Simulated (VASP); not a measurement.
Mg: single point with PBEsol+D3(BJ)

Mg:

```
Mg
1.0
     2.56875    0.00000    0.00000
    -1.28438    2.22460    0.00000
     0.00000    0.00000    4.15626
Mg
2
Direct
  0.33333 0.66667 0.25000
  0.66667 0.33333 0.75000
```

```json
{"Program": "VASP 6.6.1", "Task": "single point", "Functional": "PBEsol", "Dispersion": "D3(BJ)", "Potentials or basis": "VASP PAW PBE potentials, release 64 (Mg)", "Cutoff": "600 eV", "k mesh": "18 × 18 × 10", "Occupations": "gaussian, width 0.1 eV", "Spin": "no spin polarisation", "Dipole correction": "no", "Further INCAR settings": "ALGO = Normal; EDIFF = 1e-06; NBANDS = 9"}
```

```json
{
 "Pressure": "77.1 GPa",
 "Band gap on the k mesh": "zero (bands 2 and 3 overlap by 2.21 eV)",
 "Dispersion energy per atom": "-0.514 eV"
}
```

Levels at points of the mesh, in eV from the Fermi level:
| k point | band 1 | band 2 | band 3 | band 4 | band 5 | band 6 | band 7 |
| --- | --- | --- | --- | --- | --- | --- | --- |
| (0.00, 0.00, 0.00) | -10.25 | -2.73 | -1.23 | 15.14 | 15.14 | 16.22 | 16.85 |
| (0.50, 0.00, 0.00) | -3.40 | -2.75 | 3.05 | 4.00 | 4.97 | 5.76 | 11.30 |
| (0.00, 0.00, 0.50) | -8.09 | -8.09 | 7.31 | 7.31 | 15.97 | 15.97 | 15.97 |
| (0.50, 0.00, 0.50) | -1.81 | -1.81 | -0.35 | -0.35 | 10.32 | 10.32 | 12.60 |

It took 29 s on 1 thread of Intel Xeon 8481C, on a shared host, peak memory 0.21 GiB.

Caveat: the cell stands under pressure; the PAW data sets were made with another functional, which shifts forces and pressure a little.
